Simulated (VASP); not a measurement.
# SnO (C2) in VASP: single point with PBEsol+D3(BJ)

Aim: the single point of SnO with PBEsol+D3(BJ).

Program: VASP 6.6.1. These are calculated values, not measurements. Logs are shortened: lines on timing, memory, paths and dates and some standing lists are left out, and cuts for length are marked.

### 1 The cell of the first run

The structure is monoclinic, space group C2 (No. 5). Conventional cell: a = 5.332 Å, b = 5.332 Å, c = 4.563 Å, α = 90.00°, β = 90.00°, γ = 90.00°. Within 2.8 Å of Sn (site symmetry 1) lie 4 O at 2.11 to 2.32 Å. O (site symmetry 2) has 4 Sn at 2.11 to 2.32 Å and 4 O at 2.50 to 2.83 Å within 2.9 Å. Within 2.9 Å of O (site symmetry 2) lie 4 Sn at 2.21 Å and 4 O at 2.50 to 2.83 Å.

### 2 Single point, PBEsol+D3(BJ) (atom 3 (O) moved +0.169 Å towards its neighbour atom 4 (O) at 2.666 Å)

INCAR

```
SYSTEM = SnO
PREC     = Accurate       ! precision mode
ENCUT    = 600            ! plane-wave cutoff, eV
EDIFF    = 1E-6           ! SCF threshold, eV
ISMEAR   = 0              ! smearing method
SIGMA    = 0.15           ! smearing width, eV
LREAL    = .FALSE.        ! projectors in reciprocal space
LASPH    = .TRUE.         ! aspherical terms in the spheres
NELM     = 120            ! most SCF steps
ALGO     = Normal         ! electronic algorithm
ISIF     = 2              ! what is computed and relaxed
LWAVE    = .FALSE.        ! write WAVECAR
LCHARG   = .FALSE.        ! write CHGCAR
GGA      = PS             ! functional
IVDW     = 12             ! dispersion correction
NBANDS   = 28             ! bands
GGA_COMPAT= .FALSE.
```

KPOINTS

```
Automatic mesh
0
G
  12 12 10
  0 0 0
```

POSCAR

```
SnO
1.0
    3.7703910616      0.0000000000      0.0000000000
    0.0000000000      3.7703910616      0.0000000000
    0.0000000000      0.0000000000      4.5633702865
Sn O
2 2
Direct
    0.0000000000      0.5000000000      0.2532585894
    0.5000000000      0.0000000000      0.7467414106
   -0.0316570941     -0.0316570941      0.0000000000
    0.5000000000      0.5000000000      0.0000000000
```

Potentials or basis: VASP PAW PBE potentials, release 64 (Sn_d, O).

Run with:

```
cat potpaw_PBE.64/Sn_d/POTCAR potpaw_PBE.64/O/POTCAR > POTCAR
mpirun -np 1 vasp_std > vasp.out
```

OUTCAR:

```text
SYSTEM = SnO
   PREC = Accurate
   ENCUT = 600
   EDIFF = 1E-6
   ISMEAR = 0
   LREAL = .FALSE.
   LASPH = .TRUE.
   NELM = 120
   ISIF = 2
   GGA = PS
   IVDW = 12
 IVDW          = 12

 ion  position               nearest neighbor table
   1  0.000  0.500  0.253-   3 2.11   4 2.21   4 2.21   3 2.32   2 3.49   2 3.49   2 3.49   2 3.49
                             2 3.53   2 3.53   2 3.53   2 3.53
   2  0.500  0.000  0.747-   3 2.11   4 2.21   4 2.21   3 2.32   1 3.49   1 3.49   1 3.49   1 3.49
                             1 3.53   1 3.53   1 3.53   1 3.53
   3  0.968  0.968  0.000-   1 2.11   2 2.11   2 2.32   1 2.32
   4  0.500  0.500  0.000-   1 2.21   2 2.21   2 2.21   1 2.21

  LATTYP: Found a simple tetragonal cell.
 ALAT       =     3.7703910616
 C/A-ratio  =     1.2103175007

  Lattice vectors:

 A1 = (   3.7703910616,   0.0000000000,   0.0000000000)
 A2 = (   0.0000000000,   3.7703910616,   0.0000000000)
 A3 = (   0.0000000000,   0.0000000000,   4.5633702865)

Analysis of symmetry for initial positions (statically):
=====================================================================
 Subroutine PRICEL returns:
 Original cell was already a primitive cell.

 Routine SETGRP: Setting up the symmetry group for a
 simple tetragonal supercell.

 Subroutine GETGRP returns: Found  2 space group operations
 (whereof  2 operations were pure point group operations)
 out of a pool of 16 trial point group operations.

The static configuration has the point symmetry C_2 .

Analysis of symmetry for dynamics (positions and initial velocities):
=====================================================================
 Subroutine PRICEL returns:
 Original cell was already a primitive cell.

 Routine SETGRP: Setting up the symmetry group for a
 simple tetragonal supercell.

 Subroutine GETGRP returns: Found  2 space group operations
 (whereof  2 operations were pure point group operations)
 out of a pool of 16 trial point group operations.

The dynamic configuration has the point symmetry C_2 .

 Subroutine INISYM returns: Found  2 space group operations
 (whereof  2 operations are pure point group operations),
 and found     1 'primitive' translations

----------------------------------------------------------------------------------------

                                     Primitive cell

  volume of cell :      64.8722

  direct lattice vectors                    reciprocal lattice vectors
     3.770391062  0.000000000  0.000000000     0.265224478  0.000000000  0.000000000
     0.000000000  3.770391062  0.000000000     0.000000000  0.265224478  0.000000000
     0.000000000  0.000000000  4.563370286     0.000000000  0.000000000  0.219136282

  length of vectors
     3.770391062  3.770391062  4.563370286     0.265224478  0.265224478  0.219136282

  position of ions in fractional coordinates (direct lattice)
     0.000000000  0.500000000  0.253258589
     0.500000000  0.000000000  0.746741411
     0.968342906  0.968342906  0.000000000
     0.500000000  0.500000000  0.000000000

  ion indices of the primitive-cell ions
   primitive index   ion index
                 1           1
                 2           2
                 3           3
                 4           4

----------------------------------------------------------------------------------------

 KPOINTS: Automatic mesh

Automatic generation of k-mesh.
 Grid dimensions read from file:
 generate k-points for:   12   12   10

 Generating k-lattice:

  Cartesian coordinates                     Fractional coordinates (reciprocal lattice)
     0.022102040  0.000000000  0.000000000     0.083333333  0.000000000  0.000000000
     0.000000000  0.022102040  0.000000000     0.000000000  0.083333333  0.000000000
     0.000000000  0.000000000  0.021913628     0.000000000  0.000000000  0.100000000

  Length of vectors
     0.022102040  0.022102040  0.021913628

  Shift w.r.t. Gamma in fractional coordinates (k-lattice)
     0.000000000  0.000000000  0.000000000

 Subroutine IBZKPT returns following result:
 ===========================================

 Found    398 irreducible k-points:

 Following reciprocal coordinates:
            Coordinates               Weight
  0.000000  0.000000  0.000000      1.000000
  0.083333  0.000000  0.000000      4.000000
  0.166667  0.000000  0.000000      4.000000
  0.250000  0.000000  0.000000      4.000000
  0.333333  0.000000  0.000000      4.000000
  0.416667  0.000000  0.000000      4.000000
[... 16 lines left out ...]
  0.333333  0.166667  0.000000      4.000000
 -0.166667  0.333333  0.000000      4.000000
 [... further k-points ...]
   k-points           NKPTS =    398   k-points in BZ     NKDIM =    398   number of bands    NBANDS=     28
   number of dos      NEDOS =    301   number of ions     NIONS =      4
   total plane-waves  NPLWV =  32400
   dimension x,y,z NGX =    30 NGY =   30 NGZ =   36
   dimension x,y,z NGXF=    60 NGYF=   60 NGZF=   72
   ions per type =               2   2
   NGX,Y,Z   is equivalent  to a cutoff of  13.23, 13.23, 13.11 a.u.
   NGXF,Y,Z  is equivalent  to a cutoff of  26.46, 26.46, 26.23 a.u.
 SYSTEM =  SnO
   PREC   = accura    normal or accurate (medium, high low for compatibility)
   ISTART =      0    job   : 0-new  1-cont  2-samecut
   ICHARG =      2    charge: 1-file 2-atom 10-const
   ISPIN  =      1    spin polarized calculation?
   LNONCOLLINEAR =      F non collinear calculations
   LSORBIT =      F    spin-orbit coupling
   LASPH  =      T    aspherical Exc in radial PAW
   ENCUT  =  600.0 eV  44.10 Ry    6.64 a.u.   7.53  7.53  9.11*2*pi/ulx,y,z
   NELM   =    120;   NELMIN=  2; NELMDL= -5     # of ELM steps
   EDIFF  = 0.1E-05   stopping-criterion for ELM
   LREAL  =      F    real-space projection
   EDIFFG = 0.1E-04   stopping-criterion for IOM
   NSW    =      0    number of steps for IOM
   IBRION =     -1    ionic relax: 0-MD 1-quasi-New 2-CG
   NFREE  =      0    steps in history (QN), initial steepest desc. (CG)
   ISIF   =      2    stress and relaxation
   ISYM   =      2    0-nonsym 1-usesym 2-fastsym
   POTIM  = 0.5000    time-step for ionic-motion
   TEBEG  =    0.0;   TEEND  =   0.0 temperature during run
   PSTRESS=    0.0 pullay stress
   NELECT =      40.0000    total number of electrons
   NUPDOWN=      -1.0000    fix difference up-down
   EMIN   =  10.00;   EMAX   =-10.00  energy-range for DOS
   EFERMI =   0.00;   METHOD = LEGACY
   ISMEAR =     0;   SIGMA  =   0.15  broadening in eV -4-tet -1-fermi 0-gaus
   EFERMI_NEDOS =   21; number of points for ismear=-14 and -15
   IALGO  =     38    algorithm
   IMIX   =      4    mixing-type and parameters
     AMIX     =   0.40;   BMIX     =  1.00
     AMIX_MAG =   1.60;   BMIX_MAG =  1.00
  volume/ion in A,a.u.               =      16.22       109.44
  Fermi-wavevector in a.u.,A,eV,Ry     =   1.393398  2.633141 26.416518  1.941559
  Thomas-Fermi vector in A             =   2.517048
   LORBIT       =      0    0 simple, 1 ext, 2 COOP (PROOUT), +10 PAW based schemes
   GGA     = PS    functional components
   LHFCALC =     F    Hartree Fock is set to
   AEXX    =    0.0000 exact exchange contribution
   IVDW    =    12    specifies the selected vdW correction
   LEPSILON=     F    determine dielectric tensor
   LRPA    =     F    only Hartree local field effects (RPA)
 non-spin polarized calculation
 Gauss-broadening in eV      SIGMA  =   0.15
  energy-cutoff  :      600.00
  volume of cell :       64.87
 maximum number of plane-waves:      2198
   NGX = 15   NGY = 15   NGZ = 19

 number of electron      40.0000021 magnetization

 Free energy of the ion-electron system (eV)
  ---------------------------------------------------
  ext. energy  EPLUGINS =         0.00000000
  ---------------------------------------------------
  free energy    TOTEN  =       -24.06421518 eV

  energy without entropy =      -24.05968700  energy(sigma->0) =      -24.06195109

 E-fermi :   7.9714     XC(G=0): -10.9312

 val. band max:        7.9598275901   @ k =   0.0000   0.0000   0.1000
 cond. band min:       7.9867432534   @ k =   0.5000  -0.4167   0.1000
 fundamental gap:      0.0269156633
 Fermi energy:         7.9713653187

 k-point     1 :       0.0000    0.0000    0.0000
  band No.  band energies     occupation
      1     -14.1125      2.00000
      2     -13.6793      2.00000
      3     -13.6356      2.00000
      4     -13.6060      2.00000
      5     -13.5748      2.00000
      6     -13.5708      2.00000
[... 20 lines left out ...]
     27      14.7272      0.00000
     28      14.7646      0.00000

 k-point     2 :       0.0833    0.0000    0.0000
  band No.  band energies     occupation
      1     -14.1086      2.00000
      2     -13.6835      2.00000
      3     -13.6335      2.00000
      4     -13.6045      2.00000
      5     -13.5770      2.00000
      6     -13.5680      2.00000
[... 20 lines left out ...]
     27      14.7606      0.00000
     28      15.3818      0.00000

 k-point     3 :       0.1667    0.0000    0.0000
  band No.  band energies     occupation
      1     -14.0976      2.00000
      2     -13.7085      2.00000
      3     -13.6274      2.00000
      4     -13.6064      2.00000
      5     -13.5827      2.00000
      6     -13.5619      2.00000
[... 20 lines left out ...]
     27      14.8240      0.00000
     28      16.7078      0.00000

 k-point     4 :       0.2500    0.0000    0.0000
  band No.  band energies     occupation
      1     -14.0806      2.00000
      2     -13.7716      2.00000
      3     -13.6193      2.00000
      4     -13.6081      2.00000
      5     -13.5806      2.00000
      6     -13.5605      2.00000
[... 20 lines left out ...]
     27      14.9863      0.00000
     28      18.1296      0.00000

 k-point     5 :       0.3333    0.0000    0.0000
  band No.  band energies     occupation
      1     -14.0578      2.00000
      2     -13.8482      2.00000
      3     -13.6105      2.00000
      4     -13.5965      2.00000
      5     -13.5779      2.00000
      6     -13.5601      2.00000
[... 20 lines left out ...]
     27      15.2413      0.00000
     28      17.7977      0.00000

 k-point     6 :       0.4167    0.0000    0.0000
  band No.  band energies     occupation
      1     -14.0291      2.00000
      2     -13.9154      2.00000
      3     -13.5993      2.00000
      4     -13.5826      2.00000
      5     -13.5789      2.00000
      6     -13.5595      2.00000
[... 463 lines left out ...]
      5     -13.5802      2.00000
      6     -13.5660      2.00000
[... 20 lines left out ...]
     27      16.4053      0.00000
     28      16.5741      0.00000

 k-point    22 :      -0.1667    0.2500    0.0000
  band No.  band energies     occupation
      1     -14.0723      2.00000
      2     -13.8317      2.00000
      3     -13.6332      2.00000
      4     -13.5860      2.00000
      5     -13.5804      2.00000
      6     -13.5674      2.00000
[... 20 lines left out ...]
     27      16.4958      0.00000
     28      16.5385      0.00000

 k-point    23 :       0.3333    0.1667    0.0000
  band No.  band energies     occupation
      1     -14.0710      2.00000
      2     -13.8867      2.00000
      3     -13.6183      2.00000
      4     -13.5792      2.00000
      5     -13.5700      2.00000
      6     -13.5658      2.00000
[... 20 lines left out ...]
     27      16.0722      0.00000
     28      16.6366      0.00000

 k-point    24 :      -0.1667    0.3333    0.0000
  band No.  band energies     occupation
      1     -14.0570      2.00000
      2     -13.9004      2.00000
      3     -13.6211      2.00000
      4     -13.5783      2.00000
      5     -13.5769      2.00000
      6     -13.5644      2.00000
[... 20 lines left out ...]
     27      16.1300      0.00000
     28      16.6063      0.00000

 [... further k-points ...]

------------------------ aborting loop because EDIFF is reached ----------------------------------------

 Edisp (eV)   -0.93354

 E8    (eV) :    -0.6177

  FORCE on cell =-STRESS in cart. coord.  units (eV):
  Direction    XX          YY          ZZ          XY          YZ          ZX
  --------------------------------------------------------------------------------------
  -------------------------------------------------------------------------------------
  Total       0.55626     0.55626     0.34208     0.17842    -0.53827     0.53827
  in kB      13.73822    13.73822     8.44852     4.40662   -13.29401    13.29395
  external pressure =       11.97 kB  Pullay stress =        0.00 kB

 VOLUME and BASIS-vectors are now :
 -----------------------------------------------------------------------------
  energy-cutoff  :      600.00
  volume of cell :       64.87
      direct lattice vectors                 reciprocal lattice vectors
     3.770391062  0.000000000  0.000000000     0.265224478  0.000000000  0.000000000
     0.000000000  3.770391062  0.000000000     0.000000000  0.265224478  0.000000000
     0.000000000  0.000000000  4.563370286     0.000000000  0.000000000  0.219136282

 POSITION                                       TOTAL-FORCE (eV/Angst)
 -----------------------------------------------------------------------------------
      0.00000      1.88520      1.15571        -0.085115     -0.421476      0.198452
      1.88520      0.00000      3.40766        -0.421476     -0.085115     -0.198452
      3.65103      3.65103      0.00000         1.082511      1.082511      0.000000
      1.88520      1.88520      0.00000        -0.575920     -0.575920      0.000000
 -----------------------------------------------------------------------------------
    total drift:                               -0.000104     -0.000104      0.000001

  FREE ENERGIE OF THE ION-ELECTRON SYSTEM (eV)
  ---------------------------------------------------
  free  energy   TOTEN  =       -24.9977515116 eV

  energy  without entropy=      -24.9932233266  energy(sigma->0) =      -24.99548742
```

It took 20 min on 1 thread of Oxide Virtual Turin-like, shared host; peak memory 0.72 GiB.

What came out:

```
Free energy                : -24.9978 eV
Pressure                   : 1.2 GPa
Largest force              : 1.531 eV/Å
Band gap on the k mesh     : zero (bands 20 and 21 overlap by 0.51 eV)
Dispersion energy per atom : -0.233 eV
```

Forces in eV/Å, atoms in the order of the input:
```
Sn  -0.085 -0.421  0.198
Sn  -0.421 -0.085 -0.198
O    1.083  1.083  0.000
O   -0.576 -0.576  0.000
```

Caveat: the cell differs from its parent crystal (atom 3 (O) moved +0.169 Å towards its neighbour atom 4 (O) at 2.666 Å); semilocal functionals underestimate gaps, and a narrow one can read as zero; the PAW data sets were made with another functional, which shifts forces and pressure a little; spin-orbit coupling is left out, which moves the levels of the heavy elements.

The gap in the log of VASP goes by the Fermi energy; the results here count the filled bands.